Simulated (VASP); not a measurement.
Here is a VASP 6.6.1 calculation.

The input INCAR:

```
SYSTEM = Co
PREC = Accurate
ENCUT = 600
EDIFF = 1E-7
ISMEAR = -1
SIGMA = 0.05
LREAL = .False.
LASPH = .True.
NELM = 80
ALGO = Normal
ISIF = 4
LWAVE = .False.
LCHARG = .False.
GGA = PE
IBRION = 2
NSW = 50
EDIFFG = -0.005
```

KPOINTS

```
Automatic mesh
0
Gamma
  17 17 10
  0 0 0
```

File POSCAR:

```
Co
1.0
    2.3523504075      0.0000000000      0.0000000000
   -1.1761752037      2.0371952115      0.0000000000
    0.0000000000      0.0000000000      3.7947836773
Co
2
Direct
    0.3333333333      0.6666666667      0.2500000000
    0.6666666667      0.3333333333      0.7500000000
```

Potentials or basis: VASP PAW PBE potentials, release 64 (Co).

Launch:

```sh
$ cat potpaw_PBE.64/Co/POTCAR > POTCAR
$ mpirun -np 1 vasp_std > vasp.out
```

Question: What does it give for the band gap on the k mesh?

Answer: Zero (band 9 reaches 13.51 eV, above the bottom of band 10 at 11.68 eV).

Final structure:
```
Co
1.0
     2.35116    0.00000    0.00000
    -1.17558    2.03616    0.00000
     0.00000    0.00000    3.79863
Co
2
Direct
  0.33333 0.66667 0.25000
  0.66667 0.33333 0.75000
```

Caveat: the run has no spin polarisation. Spin polarisation is off, so any magnetic state and its effect on volume and gap are missing.

Timing: the PBE cell relaxation behind this (2 atoms in its input) took 46 s of wall time on one MPI rank of Intel Xeon 6975P-C (Granite Rapids). The host was shared with other jobs, which can slow a run.
